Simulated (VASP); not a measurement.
# Mo in VASP: single point with PBE

Aim: the single point of Mo with PBE.

Program: VASP 6.6.1. These are calculated values, not measurements. Logs are shortened: lines on timing, memory, paths and dates and some standing lists are left out, and cuts for length are marked.

### 1 The cell of the first run

The cell holds a slab with vacuum, 5 atoms: a = 3.161 Å, b = 3.161 Å, c = 22.322 Å, α = 90.00°, β = 90.00°, γ = 90.00°.

### 2 Single point, PBE

File INCAR:

```
SYSTEM = Mo
PREC     = Accurate       ! precision mode
ENCUT    = 520            ! plane-wave cutoff, eV
EDIFF    = 1E-7           ! SCF threshold, eV
ISMEAR   = -1             ! smearing method
SIGMA    = 0.08           ! smearing width, eV
LREAL    = .False.        ! projectors in reciprocal space
LASPH    = .True.         ! aspherical terms in the spheres
NELM     = 60             ! most SCF steps
ALGO     = Normal         ! electronic algorithm
ISIF     = 2              ! what is computed and relaxed
LWAVE    = .False.        ! write WAVECAR
LCHARG   = .False.        ! write CHGCAR
GGA      = PE             ! functional
NBANDS   = 43             ! bands
```

File KPOINTS:

```
regular mesh
0
Gamma
  12 12 1
  0 0 0
```

File POSCAR:

```
Mo
1.0
    3.1607300697      0.0000000000      0.0000000000
    0.0000000000      3.1607300697      0.0000000000
    0.0000000000      0.0000000000     22.3215000000
Mo
5
Direct
    0.0000000000      0.0000000000      0.3650728191
    0.5000000000      0.5000000000      0.4278110778
    0.0000000000      0.0000000000      0.4999999892
    0.5000000000      0.5000000000      0.5721889404
    0.0000000000      0.0000000000      0.6349271735
```

Potentials or basis: VASP PAW PBE potentials, release 64 (Mo_sv).

The run is started by

```
> cat potpaw_PBE.64/Mo_sv/POTCAR > POTCAR
> mpirun -np 1 vasp_std > vasp.out
```

OUTCAR:

```text
SYSTEM = Mo
   PREC = Accurate
   ENCUT = 520
   EDIFF = 1E-7
   ISMEAR = -1
   LREAL = .False.
   LASPH = .True.
   NELM = 60
   ISIF = 2
   GGA = PE

 ion  position               nearest neighbor table
   1  0.000  0.000  0.365-   2 2.64   2 2.64   2 2.64   2 2.64   3 3.01
   2  0.500  0.500  0.428-   1 2.64   1 2.64   1 2.64   1 2.64   3 2.76   3 2.76   3 2.76   3 2.76
                             4 3.22
   3  0.000  0.000  0.500-   2 2.76   2 2.76   2 2.76   2 2.76   4 2.76   4 2.76   4 2.76   4 2.76
                             1 3.01   5 3.01
   4  0.500  0.500  0.572-   5 2.64   5 2.64   5 2.64   5 2.64   3 2.76   3 2.76   3 2.76   3 2.76
                             2 3.22
   5  0.000  0.000  0.635-   4 2.64   4 2.64   4 2.64   4 2.64   3 3.01

  LATTYP: Found a simple tetragonal cell.
 ALAT       =     3.1607300697
 C/A-ratio  =     7.0621342246

  Lattice vectors:

 A1 = (   3.1607300697,   0.0000000000,   0.0000000000)
 A2 = (   0.0000000000,   3.1607300697,   0.0000000000)
 A3 = (   0.0000000000,   0.0000000000,  22.3215000000)

Analysis of symmetry for initial positions (statically):
=====================================================================
 Subroutine PRICEL returns:
 Original cell was already a primitive cell.

 Routine SETGRP: Setting up the symmetry group for a
 simple tetragonal supercell.

 Subroutine GETGRP returns: Found 16 space group operations
 (whereof 16 operations were pure point group operations)
 out of a pool of 16 trial point group operations.

The static configuration has the point symmetry D_4h.

Analysis of symmetry for dynamics (positions and initial velocities):
=====================================================================
 Subroutine PRICEL returns:
 Original cell was already a primitive cell.

 Routine SETGRP: Setting up the symmetry group for a
 simple tetragonal supercell.

 Subroutine GETGRP returns: Found 16 space group operations
 (whereof 16 operations were pure point group operations)
 out of a pool of 16 trial point group operations.

The dynamic configuration has the point symmetry D_4h.

 Subroutine INISYM returns: Found 16 space group operations
 (whereof 16 operations are pure point group operations),
 and found     1 'primitive' translations

----------------------------------------------------------------------------------------

                                     Primitive cell

  volume of cell :     222.9966

  direct lattice vectors                    reciprocal lattice vectors
     3.160730070  0.000000000  0.000000000     0.316382601  0.000000000  0.000000000
     0.000000000  3.160730070  0.000000000     0.000000000  0.316382601  0.000000000
     0.000000000  0.000000000 22.321500000     0.000000000  0.000000000  0.044799857

  length of vectors
     3.160730070  3.160730070 22.321500000     0.316382601  0.316382601  0.044799857

  position of ions in fractional coordinates (direct lattice)
     0.000000000  0.000000000  0.365072819
     0.500000000  0.500000000  0.427811078
     0.000000000  0.000000000  0.499999989
     0.500000000  0.500000000  0.572188940
     0.000000000  0.000000000  0.634927174

  ion indices of the primitive-cell ions
   primitive index   ion index
                 1           1
                 2           2
                 3           3
                 4           4
                 5           5

----------------------------------------------------------------------------------------

 KPOINTS: regular mesh

Automatic generation of k-mesh.
 Grid dimensions read from file:
 generate k-points for:   12   12    1

 Generating k-lattice:

  Cartesian coordinates                     Fractional coordinates (reciprocal lattice)
     0.026365217  0.000000000  0.000000000     0.083333333  0.000000000  0.000000000
     0.000000000  0.026365217  0.000000000     0.000000000  0.083333333  0.000000000
     0.000000000  0.000000000  0.044799857     0.000000000  0.000000000  1.000000000

  Length of vectors
     0.026365217  0.026365217  0.044799857

  Shift w.r.t. Gamma in fractional coordinates (k-lattice)
     0.000000000  0.000000000  0.000000000

 Subroutine IBZKPT returns following result:
 ===========================================

 Found     28 irreducible k-points:

 Following reciprocal coordinates:
            Coordinates               Weight
  0.000000  0.000000  0.000000      1.000000
  0.083333  0.000000  0.000000      4.000000
  0.166667  0.000000  0.000000      4.000000
  0.250000  0.000000  0.000000      4.000000
  0.333333  0.000000  0.000000      4.000000
  0.416667  0.000000  0.000000      4.000000
[... 16 lines left out ...]
  0.333333  0.333333  0.000000      4.000000
  0.416667  0.333333  0.000000      8.000000
 [... further k-points ...]
   k-points           NKPTS =     28   k-points in BZ     NKDIM =     28   number of bands    NBANDS=     43
   number of dos      NEDOS =    301   number of ions     NIONS =      5
   total plane-waves  NPLWV =  96768
   dimension x,y,z NGX =    24 NGY =   24 NGZ =  168
   dimension x,y,z NGXF=    48 NGYF=   48 NGZF=  336
   ions per type =               5
   NGX,Y,Z   is equivalent  to a cutoff of  12.62, 12.62, 12.51 a.u.
   NGXF,Y,Z  is equivalent  to a cutoff of  25.25, 25.25, 25.02 a.u.
 SYSTEM =  Mo
   PREC   = accura    normal or accurate (medium, high low for compatibility)
   ISTART =      0    job   : 0-new  1-cont  2-samecut
   ICHARG =      2    charge: 1-file 2-atom 10-const
   ISPIN  =      1    spin polarized calculation?
   LNONCOLLINEAR =      F non collinear calculations
   LSORBIT =      F    spin-orbit coupling
   LASPH  =      T    aspherical Exc in radial PAW
   ENCUT  =  520.0 eV  38.22 Ry    6.18 a.u.   5.88  5.88 41.50*2*pi/ulx,y,z
   NELM   =     60;   NELMIN=  2; NELMDL= -5     # of ELM steps
   EDIFF  = 0.1E-06   stopping-criterion for ELM
   LREAL  =      F    real-space projection
   EDIFFG = 0.1E-05   stopping-criterion for IOM
   NSW    =      0    number of steps for IOM
   IBRION =     -1    ionic relax: 0-MD 1-quasi-New 2-CG
   NFREE  =      0    steps in history (QN), initial steepest desc. (CG)
   ISIF   =      2    stress and relaxation
   ISYM   =      2    0-nonsym 1-usesym 2-fastsym
   POTIM  = 0.5000    time-step for ionic-motion
   TEBEG  =    0.0;   TEEND  =   0.0 temperature during run
   PSTRESS=    0.0 pullay stress
   NELECT =      70.0000    total number of electrons
   NUPDOWN=      -1.0000    fix difference up-down
   EMIN   =  10.00;   EMAX   =-10.00  energy-range for DOS
   EFERMI =   0.00;   METHOD = LEGACY
   ISMEAR =    -1;   SIGMA  =   0.08  broadening in eV -4-tet -1-fermi 0-gaus
   EFERMI_NEDOS =   21; number of points for ismear=-14 and -15
   IALGO  =     38    algorithm
   IMIX   =      4    mixing-type and parameters
     AMIX     =   0.40;   BMIX     =  1.00
     AMIX_MAG =   1.60;   BMIX_MAG =  1.00
  volume/ion in A,a.u.               =      44.60       300.97
  Fermi-wavevector in a.u.,A,eV,Ry     =   1.112606  2.102521 16.842548  1.237892
  Thomas-Fermi vector in A             =   2.249182
   LORBIT       =      0    0 simple, 1 ext, 2 COOP (PROOUT), +10 PAW based schemes
   GGA     = PE    functional components
   LHFCALC =     F    Hartree Fock is set to
   AEXX    =    0.0000 exact exchange contribution
   IVDW    =     0    specifies the selected vdW correction
   LEPSILON=     F    determine dielectric tensor
   LRPA    =     F    only Hartree local field effects (RPA)
 non-spin polarized calculation
  energy-cutoff  :      520.00
  volume of cell :      223.00
 maximum number of plane-waves:      6112
 NGX is ok and might be reduce to    24

 number of electron      70.0000008 magnetization

 Free energy of the ion-electron system (eV)
  ---------------------------------------------------
  ext. energy  EPLUGINS =         0.00000000
  ---------------------------------------------------
  free energy    TOTEN  =       -50.62664785 eV

  energy without entropy =      -50.48049544  energy(sigma->0) =      -50.55357165

 E-fermi :   1.9322     XC(G=0):  -5.7058

 val. band max:        1.8860642333   @ k =   0.3333   0.2500   0.0000
 cond. band min:       1.9364340285   @ k =   0.3333   0.0833   0.0000
 fundamental gap:      0.0503697952
 Fermi energy:         1.9322142788

 k-point     1 :       0.0000    0.0000    0.0000
  band No.  band energies     occupation
      1     -59.3012      2.00000
      2     -59.0923      2.00000
      3     -59.0150      2.00000
      4     -58.7094      2.00000
      5     -58.7036      2.00000
      6     -33.5618      2.00000
[... 35 lines left out ...]
     42       3.1604      0.00000
     43       3.2958      0.00000

 k-point     2 :       0.0833    0.0000    0.0000
  band No.  band energies     occupation
      1     -59.2949      2.00000
      2     -59.0863      2.00000
      3     -59.0134      2.00000
      4     -58.7128      2.00000
      5     -58.7078      2.00000
      6     -33.5929      2.00000
[... 35 lines left out ...]
     42       3.5064      0.00000
     43       3.8317      0.00000

 k-point     3 :       0.1667    0.0000    0.0000
  band No.  band energies     occupation
      1     -59.2770      2.00000
      2     -59.0692      2.00000
      3     -59.0091      2.00000
      4     -58.7230      2.00000
      5     -58.7200      2.00000
      6     -33.6727      2.00000
[... 35 lines left out ...]
     42       3.5759      0.00000
     43       3.8125      0.00000

 k-point     4 :       0.2500    0.0000    0.0000
  band No.  band energies     occupation
      1     -59.2513      2.00000
      2     -59.0439      2.00000
      3     -59.0030      2.00000
      4     -58.7389      2.00000
      5     -58.7382      2.00000
      6     -33.7676      2.00000
[... 863 lines left out ...]
     42       3.8488      0.00000
     43       4.3131      0.00000

 k-point    23 :       0.3333    0.3333    0.0000
  band No.  band energies     occupation
      1     -59.1900      2.00000
      2     -58.9790      2.00000
      3     -58.9785      2.00000
      4     -58.7651      2.00000
      5     -58.7649      2.00000
      6     -33.7963      2.00000
[... 35 lines left out ...]
     42       4.0339      0.00000
     43       4.1684      0.00000

 k-point    24 :       0.4167    0.3333    0.0000
  band No.  band energies     occupation
      1     -59.1815      2.00000
      2     -58.9746      2.00000
      3     -58.9688      2.00000
      4     -58.7672      2.00000
      5     -58.7670      2.00000
      6     -33.8245      2.00000
[... 35 lines left out ...]
     42       4.0144      0.00000
     43       4.2778      0.00000

 [... further k-points ...]

------------------------ aborting loop because EDIFF is reached ----------------------------------------

  FORCE on cell =-STRESS in cart. coord.  units (eV):
  Direction    XX          YY          ZZ          XY          YZ          ZX
  --------------------------------------------------------------------------------------
  -------------------------------------------------------------------------------------
  Total       -3.2875443     -3.2875443      0.1633907      0.0000000     -0.0000000      0.0000000
  in kB      -23.6202236    -23.6202236      1.1739231      0.0000000     -0.0000000      0.0000000
  external PRESSURE =     -15.3555080 kB  Pullay stress =       0.0000000 kB

 VOLUME and BASIS-vectors are now :
 -----------------------------------------------------------------------------
  energy-cutoff  :      520.00
  volume of cell :      223.00
      direct lattice vectors                 reciprocal lattice vectors
     3.160730070  0.000000000  0.000000000     0.316382601  0.000000000  0.000000000
     0.000000000  3.160730070  0.000000000     0.000000000  0.316382601  0.000000000
     0.000000000  0.000000000 22.321500000     0.000000000  0.000000000  0.044799857

 POSITION                                       TOTAL-FORCE (eV/Angst)
 -----------------------------------------------------------------------------------
      0.00000      0.00000      8.14897         0.000000      0.000000     -0.032297
      1.58037      1.58037      9.54938        -0.000000      0.000000      0.002606
      0.00000      0.00000     11.16075         0.000000     -0.000000      0.000000
      1.58037      1.58037     12.77212        -0.000000     -0.000000     -0.002606
      0.00000      0.00000     14.17253         0.000000      0.000000      0.032297
 -----------------------------------------------------------------------------------
    total drift:                                0.000000     -0.000000     -0.000082

  FREE ENERGIE OF THE ION-ELECTRON SYSTEM (eV)
  ---------------------------------------------------
  free  energy   TOTEN  =       -50.6266478510 eV

  energy  without entropy=      -50.4804954433  energy(sigma->0) =      -50.55357165
```

Wall time 6 min (1 thread of Intel Xeon Platinum 8559C (Emerald Rapids), shared host); peak memory 0.4 GiB.

Results:

```yaml
Free_energy: -50.6266 eV
Largest_force: 0.032 eV/Å
Band_gap_on_the_k_mesh: zero (bands 35 and 36 overlap by 1.68 eV)
```

Forces on the atoms (eV/Å):
```
Mo   0.000  0.000 -0.032
Mo   0.000  0.000  0.003
Mo   0.000  0.000  0.000
Mo   0.000  0.000 -0.003
Mo   0.000  0.000  0.032
```

Levels at points of the mesh, in eV from the Fermi level:
| k point | band 33 | band 34 | band 35 | band 36 | band 37 | band 38 |
| --- | --- | --- | --- | --- | --- | --- |
| (0.00, 0.00, 0.00) | -0.80 | -0.58 | -0.16 | -0.16 | -0.06 | -0.05 |
| (0.50, 0.00, 0.00) | -0.94 | -0.25 | 0.10 | 0.40 | 0.89 | 1.10 |
| (0.50, 0.50, 0.00) | -0.77 | 1.29 | 1.45 | 1.72 | 1.72 | 1.89 |

Caveat: there is no dipole correction, which matters where the two faces differ.

The gap in the log of VASP goes by the Fermi energy; the results here count the filled bands.